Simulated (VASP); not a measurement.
# La2O3 (P-62m) in VASP: a series of runs

Runs on La2O3. Level: LDA. Tasks: single point.

Everything below comes from runs of VASP 6.6.1. Logs are shortened: lines on timing, memory, paths and dates and some standing lists are left out, and cuts for length are marked.

### Step 1. The cell of the first run

Symmetry: P-62m, No. 189, hexagonal system. The conventional cell has a = 6.267 Å, b = 6.267 Å, c = 3.300 Å, α = 90.00°, β = 90.00°, γ = 120.00°. Within 3.3 Å of La (site symmetry -6) lie 6 O at 2.45 Å and 2 La at 3.30 Å. Within 3.3 Å of O (site symmetry m2m) lie 4 La at 2.45 Å and 6 O at 3.13 to 3.30 Å.

### Step 2. Single point, LDA

The input, INCAR:

```
PREC     = Accurate       # precision mode
ENCUT    = 600            # plane-wave cutoff, eV
EDIFF    = 1E-6           # SCF threshold, eV
ISMEAR   = 0              # smearing method
SIGMA    = 0.01           # smearing width, eV
LREAL    = F              # projectors in reciprocal space
LASPH    = T              # aspherical terms in the spheres
NELM     = 200            # most SCF steps
ALGO     = Normal         # electronic algorithm
ISIF     = 2              # what is computed and relaxed
LWAVE    = F              # write WAVECAR
LCHARG   = F              # write CHGCAR
GGA      = CA             # functional
NBANDS   = 28             # bands
GGA_COMPAT= F            
LMAXMIX  = 6              # l up to which the mixer works
```

The input, KPOINTS:

```
Automatic mesh
0
Gamma
  2 2 3
```

The input, POSCAR:

```
La2O3
1.0
    6.2667800000      0.0000000000      0.0000000000
   -3.1333900000      5.4271910000      0.0000000000
    0.0000000000      0.0000000000      3.2997660000
La O
2 3
Direct
    0.3333333333      0.6666666667      0.5000000000
    0.6666666667      0.3333333333      0.5000000000
    0.4919860000      0.4919860000      0.0000000000
    0.0000000000      0.5080140000      0.0000000000
    0.5080140000      0.0000000000      0.0000000000
```

Potentials or basis: VASP PAW LDA potentials, release 64 (La, O).

Started as:

```sh
$ cat potpaw_LDA.64/La/POTCAR potpaw_LDA.64/O/POTCAR > POTCAR
$ mpirun -np 1 vasp_std > vasp.out
```

OUTCAR:

```text
PREC = Accurate
   ENCUT = 600
   EDIFF = 1E-6
   ISMEAR = 0
   LREAL = F
   LASPH = T
   NELM = 200
   ISIF = 2
   GGA = CA

 ion  position               nearest neighbor table
   1  0.333  0.667  0.500-   4 2.45   4 2.45   3 2.45   3 2.45   5 2.45   5 2.45   2 3.62   2 3.62
                             2 3.62
   2  0.667  0.333  0.500-   3 2.45   3 2.45   4 2.45   4 2.45   5 2.45   5 2.45   1 3.62   1 3.62
                             1 3.62
   3  0.492  0.492  0.000-   2 2.45   2 2.45   1 2.45   1 2.45
   4  0.000  0.508  0.000-   1 2.45   1 2.45   2 2.45   2 2.45
   5  0.508  0.000  0.000-   2 2.45   2 2.45   1 2.45   1 2.45

  LATTYP: Found a hexagonal cell.
 ALAT       =     6.2667800000
 C/A-ratio  =     0.5265488816

  Lattice vectors:

 A1 = (   6.2667800000,   0.0000000000,   0.0000000000)
 A2 = (  -3.1333900000,   5.4271910000,   0.0000000000)
 A3 = (   0.0000000000,   0.0000000000,   3.2997660000)

Analysis of symmetry for initial positions (statically):
=====================================================================
 Subroutine PRICEL returns:
 Original cell was already a primitive cell.

 Routine SETGRP: Setting up the symmetry group for a
 hexagonal supercell.

 Subroutine GETGRP returns: Found 12 space group operations
 (whereof 12 operations were pure point group operations)
 out of a pool of 24 trial point group operations.

The static configuration has the point symmetry D_3h.

Analysis of symmetry for dynamics (positions and initial velocities):
=====================================================================
 Subroutine PRICEL returns:
 Original cell was already a primitive cell.

 Routine SETGRP: Setting up the symmetry group for a
 hexagonal supercell.

 Subroutine GETGRP returns: Found 12 space group operations
 (whereof 12 operations were pure point group operations)
 out of a pool of 24 trial point group operations.

The dynamic configuration has the point symmetry D_3h.

 Subroutine INISYM returns: Found 12 space group operations
 (whereof 12 operations are pure point group operations),
 and found     1 'primitive' translations

----------------------------------------------------------------------------------------

                                     Primitive cell

  volume of cell :     112.2284

  direct lattice vectors                    reciprocal lattice vectors
     6.266780000  0.000000000  0.000000000     0.159571582  0.092128691  0.000000000
    -3.133390000  5.427191000  0.000000000     0.000000000  0.184257381  0.000000000
     0.000000000  0.000000000  3.299766000     0.000000000  0.000000000  0.303051792

  length of vectors
     6.266780000  6.266780277  3.299766000     0.184257389  0.184257381  0.303051792

  position of ions in fractional coordinates (direct lattice)
     0.333333333  0.666666667  0.500000000
     0.666666667  0.333333333  0.500000000
     0.491986000  0.491986000  0.000000000
     0.000000000  0.508014000  0.000000000
     0.508014000  0.000000000  0.000000000

  ion indices of the primitive-cell ions
   primitive index   ion index
                 1           1
                 2           2
                 3           3
                 4           4
                 5           5

----------------------------------------------------------------------------------------

 KPOINTS: Automatic mesh

Automatic generation of k-mesh.
 Grid dimensions read from file:
 generate k-points for:    2    2    3

 Generating k-lattice:

  Cartesian coordinates                     Fractional coordinates (reciprocal lattice)
     0.079785791  0.046064345  0.000000000     0.500000000  0.000000000  0.000000000
     0.000000000  0.092128691  0.000000000     0.000000000  0.500000000  0.000000000
     0.000000000  0.000000000  0.101017264     0.000000000  0.000000000  0.333333333

  Length of vectors
     0.092128695  0.092128691  0.101017264

  Shift w.r.t. Gamma in fractional coordinates (k-lattice)
     0.000000000  0.000000000  0.000000000

 Subroutine IBZKPT returns following result:
 ===========================================

 Found      4 irreducible k-points:

 Following reciprocal coordinates:
            Coordinates               Weight
  0.000000  0.000000  0.000000      1.000000
  0.500000  0.000000  0.000000      3.000000
  0.000000  0.000000  0.333333      2.000000
  0.500000  0.000000  0.333333      6.000000
   k-points           NKPTS =      4   k-points in BZ     NKDIM =      4   number of bands    NBANDS=     28
   number of dos      NEDOS =    301   number of ions     NIONS =      5
   total plane-waves  NPLWV =  70000
   dimension x,y,z NGX =    50 NGY =   50 NGZ =   28
   dimension x,y,z NGXF=   100 NGYF=  100 NGZF=   56
   ions per type =               2   3
   NGX,Y,Z   is equivalent  to a cutoff of  13.26, 13.26, 14.11 a.u.
   NGXF,Y,Z  is equivalent  to a cutoff of  26.53, 26.53, 28.21 a.u.
 SYSTEM =  unknown system
   PREC   = accura    normal or accurate (medium, high low for compatibility)
   ISTART =      0    job   : 0-new  1-cont  2-samecut
   ICHARG =      2    charge: 1-file 2-atom 10-const
   ISPIN  =      1    spin polarized calculation?
   LNONCOLLINEAR =      F non collinear calculations
   LSORBIT =      F    spin-orbit coupling
   LASPH  =      T    aspherical Exc in radial PAW
   ENCUT  =  600.0 eV  44.10 Ry    6.64 a.u.  12.52 12.52  6.59*2*pi/ulx,y,z
   NELM   =    200;   NELMIN=  2; NELMDL= -5     # of ELM steps
   EDIFF  = 0.1E-05   stopping-criterion for ELM
   LREAL  =      F    real-space projection
   EDIFFG = 0.1E-04   stopping-criterion for IOM
   NSW    =      0    number of steps for IOM
   IBRION =     -1    ionic relax: 0-MD 1-quasi-New 2-CG
   NFREE  =      0    steps in history (QN), initial steepest desc. (CG)
   ISIF   =      2    stress and relaxation
   ISYM   =      2    0-nonsym 1-usesym 2-fastsym
   POTIM  = 0.5000    time-step for ionic-motion
   TEBEG  =    0.0;   TEEND  =   0.0 temperature during run
   PSTRESS=    0.0 pullay stress
   NELECT =      40.0000    total number of electrons
   NUPDOWN=      -1.0000    fix difference up-down
   EMIN   =  10.00;   EMAX   =-10.00  energy-range for DOS
   EFERMI =   0.00;   METHOD = LEGACY
   ISMEAR =     0;   SIGMA  =   0.01  broadening in eV -4-tet -1-fermi 0-gaus
   EFERMI_NEDOS =   21; number of points for ismear=-14 and -15
   IALGO  =     38    algorithm
   IMIX   =      4    mixing-type and parameters
     AMIX     =   0.40;   BMIX     =  1.00
     AMIX_MAG =   1.60;   BMIX_MAG =  1.00
  volume/ion in A,a.u.               =      22.45       151.47
  Fermi-wavevector in a.u.,A,eV,Ry     =   1.160719  2.193442 18.330716  1.347270
  Thomas-Fermi vector in A             =   2.297299
   LORBIT       =      0    0 simple, 1 ext, 2 COOP (PROOUT), +10 PAW based schemes
   GGA     = CA    functional components
   LHFCALC =     F    Hartree Fock is set to
   AEXX    =    0.0000 exact exchange contribution
   IVDW    =     0    specifies the selected vdW correction
   LEPSILON=     F    determine dielectric tensor
   LRPA    =     F    only Hartree local field effects (RPA)
 non-spin polarized calculation
 Gauss-broadening in eV      SIGMA  =   0.01
  energy-cutoff  :      600.00
  volume of cell :      112.23
 maximum number of plane-waves:      3781
   NGX = 25   NGY = 25   NGZ = 13

 number of electron      40.0000012 magnetization

 Free energy of the ion-electron system (eV)
  ---------------------------------------------------
  ext. energy  EPLUGINS =         0.00000000
  ---------------------------------------------------
  free energy    TOTEN  =       -44.39131582 eV

  energy without entropy =      -44.39131582  energy(sigma->0) =      -44.39131582

 E-fermi :   2.7797     XC(G=0):  -8.8222

 val. band max:        2.6485635422   @ k =   0.0000   0.0000   0.3333
 cond. band min:       4.4699370171   @ k =   0.0000   0.0000   0.0000
 fundamental gap:      1.8213734749
 Fermi energy:         2.7797228817

 k-point     1 :       0.0000    0.0000    0.0000
  band No.  band energies     occupation
      1     -27.2855      2.00000
      2     -27.0550      2.00000
      3     -14.1911      2.00000
      4     -14.1911      2.00000
      5     -12.4545      2.00000
      6     -10.8488      2.00000
      7     -10.8488      2.00000
      8     -10.1617      2.00000
      9      -9.7836      2.00000
     10      -8.9609      2.00000
     11      -8.9609      2.00000
     12      -0.2501      2.00000
     13       0.8156      2.00000
     14       0.8156      2.00000
     15       1.1087      2.00000
     16       1.1087      2.00000
     17       2.0592      2.00000
     18       2.0592      2.00000
     19       2.3569      2.00000
     20       2.5729      2.00000
     21       4.4699      0.00000
     22       6.4054      0.00000
     23       6.9435      0.00000
     24       6.9435      0.00000
     25       7.7102      0.00000
     26       7.7360      0.00000
     27       7.7404      0.00000
     28       7.7615      0.00000

 k-point     2 :       0.5000    0.0000    0.0000
  band No.  band energies     occupation
      1     -27.2106      2.00000
      2     -27.1338      2.00000
      3     -14.2092      2.00000
      4     -13.7754      2.00000
      5     -13.2178      2.00000
      6     -10.7626      2.00000
      7     -10.0415      2.00000
      8      -9.9702      2.00000
      9      -9.9157      2.00000
     10      -9.5392      2.00000
     11      -9.0328      2.00000
     12       0.3612      2.00000
     13       0.8123      2.00000
     14       1.0022      2.00000
     15       1.1561      2.00000
     16       1.3430      2.00000
     17       1.3963      2.00000
     18       1.8929      2.00000
     19       1.9256      2.00000
     20       2.1126      2.00000
     21       5.6472      0.00000
     22       6.4577      0.00000
     23       7.2065      0.00000
     24       7.2639      0.00000
     25       7.3253      0.00000
     26       7.7106      0.00000
     27       7.7754      0.00000
     28       7.8135      0.00000

 k-point     3 :       0.0000    0.0000    0.3333
  band No.  band energies     occupation
      1     -27.0318      2.00000
      2     -26.8429      2.00000
      3     -14.4357      2.00000
      4     -13.2833      2.00000
      5     -13.2833      2.00000
      6     -11.6729      2.00000
      7     -10.5225      2.00000
      8     -10.5225      2.00000
      9     -10.4868      2.00000
     10     -10.4868      2.00000
     11      -8.8283      2.00000
     12       0.3696      2.00000
     13       0.3696      2.00000
     14       0.8785      2.00000
     15       1.3736      2.00000
     16       1.3736      2.00000
     17       1.6927      2.00000
     18       1.6927      2.00000
     19       2.4055      2.00000
     20       2.6486      2.00000
     21       6.4541      0.00000
     22       7.2363      0.00000
     23       7.3762      0.00000
     24       7.3762      0.00000
     25       7.4099      0.00000
     26       7.4516      0.00000
     27       7.4804      0.00000
     28       7.4807      0.00000

 k-point     4 :       0.5000    0.0000    0.3333
  band No.  band energies     occupation
      1     -26.9700      2.00000
      2     -26.9071      2.00000
      3     -14.1334      2.00000
      4     -13.7725      2.00000
      5     -13.2959      2.00000
      6     -11.3830      2.00000
      7     -10.9108      2.00000
      8     -10.5400      2.00000
      9     -10.4433      2.00000
     10      -9.8129      2.00000
     11      -9.2378      2.00000
     12       0.4048      2.00000
     13       0.5735      2.00000
     14       0.6703      2.00000
     15       0.9229      2.00000
     16       1.6598      2.00000
     17       1.8450      2.00000
     18       2.0458      2.00000
     19       2.1949      2.00000
     20       2.2563      2.00000
     21       7.0324      0.00000
     22       7.1664      0.00000
     23       7.2985      0.00000
     24       7.4119      0.00000
     25       7.4689      0.00000
     26       7.4823      0.00000
     27       7.5672      0.00000
     28       7.6430      0.00000

------------------------ aborting loop because EDIFF is reached ----------------------------------------

  FORCE on cell =-STRESS in cart. coord.  units (eV):
  Direction    XX          YY          ZZ          XY          YZ          ZX
  --------------------------------------------------------------------------------------
  -------------------------------------------------------------------------------------
  Total       -1.2130081     -1.2130083     -4.7289735      0.0000000      0.0000000      0.0000000
  in kB      -17.3169579    -17.3169599    -67.5110345      0.0000000      0.0000000      0.0000000
  external PRESSURE =     -34.0483174 kB  Pullay stress =       0.0000000 kB

 VOLUME and BASIS-vectors are now :
 -----------------------------------------------------------------------------
  energy-cutoff  :      600.00
  volume of cell :      112.23
      direct lattice vectors                 reciprocal lattice vectors
     6.266780000  0.000000000  0.000000000     0.159571582  0.092128691  0.000000000
    -3.133390000  5.427191000  0.000000000     0.000000000  0.184257381  0.000000000
     0.000000000  0.000000000  3.299766000     0.000000000  0.000000000  0.303051792

 POSITION                                       TOTAL-FORCE (eV/Angst)
 -----------------------------------------------------------------------------------
     -0.00000      3.61813      1.64988        -0.000000      0.000000     -0.000000
      3.13339      1.80906      1.64988        -0.000000      0.000000     -0.000000
      1.54158      2.67010      0.00000         0.035006      0.060632      0.000000
     -1.59181      2.75709      0.00000         0.035006     -0.060632     -0.000000
      3.18361      0.00000      0.00000        -0.070012      0.000000     -0.000000
 -----------------------------------------------------------------------------------
    total drift:                               -0.000001      0.000000     -0.000000

  FREE ENERGIE OF THE ION-ELECTRON SYSTEM (eV)
  ---------------------------------------------------
  free  energy   TOTEN  =       -44.3913158250 eV

  energy  without entropy=      -44.3913158250  energy(sigma->0) =      -44.39131582
```

Wall time 29 s (1 thread of Intel Xeon (Emerald Rapids), shared host); peak memory 0.21 GiB.

Results:

* Free energy: -44.3913 eV
* Pressure: -3.4 GPa
* Largest force: 0.070 eV/Å
* Band gap on the k mesh: 1.82 eV (least direct gap 1.90 eV)

Forces on the atoms (eV/Å):
```
La   0.000  0.000  0.000
La   0.000  0.000  0.000
O    0.035  0.061  0.000
O    0.035 -0.061  0.000
O   -0.070  0.000  0.000
```

Stress tensor (GPa, compression positive):
```
-1.73  0.00  0.00
 0.00 -1.73  0.00
 0.00  0.00 -6.75
```

Caveat: the k points lie up to 0.63 Å⁻¹ apart; spin-orbit coupling is left out, which moves the levels of the heavy elements. A k mesh can miss the band edges.

(Part 1 of 2 ends here.)
